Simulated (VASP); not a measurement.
A run of VASP 6.6.1 is set up as follows.

The input INCAR:

```
ALGO = Normal
DIPOL = 0.5 0.5 0.500
EDIFF = 1E-6
ENCUT = 520
GGA = PE
IDIPOL = 3
ISIF = 2
ISMEAR = -1
ISPIN = 2
LASPH = True
LCHARG = False
LDIPOL = True
LMAXMIX = 4
LORBIT = 11
LREAL = False
LWAVE = False
MAGMOM = 2.5 2.5 2.5
NBANDS = 23
NELM = 150
PREC = Accurate
SIGMA = 0.1
```

Contents of KPOINTS:

```
k-points
0
Gamma
  14 14 1
```

POSCAR

```
Fe
1.0
    2.8313533356      0.0000000000      0.0000000000
    0.0000000000      2.8313533356      0.0000000000
    0.0000000000      0.0000000000     18.8314000000
Fe
3
Direct
    0.0000000000      0.0000000000      0.4251791201
    0.5000000000      0.5000000000      0.4999999480
    0.0000000000      0.0000000000      0.5748209320
```

Potentials or basis: VASP PAW PBE potentials, release 64 (Fe).

Run with:

```sh
$ cat potpaw_PBE.64/Fe/POTCAR > POTCAR
$ mpirun -np 1 vasp_std > vasp.out
```

(1) Estimate the site moments.

(2) What does it give for the net moment?

(3) Estimate the largest force.

## Answers

(1) Fe +2.92, +2.29 (each value once) μB.

(2) 8.37 μB per cell.

(3) 0.018 eV/Å.

Cost: the PBE single point behind this (3 atoms in its input) needed 3.6 min of wall time on one MPI rank of Intel Xeon 6975P-C (Granite Rapids). The host was shared with other jobs, which can slow a run.
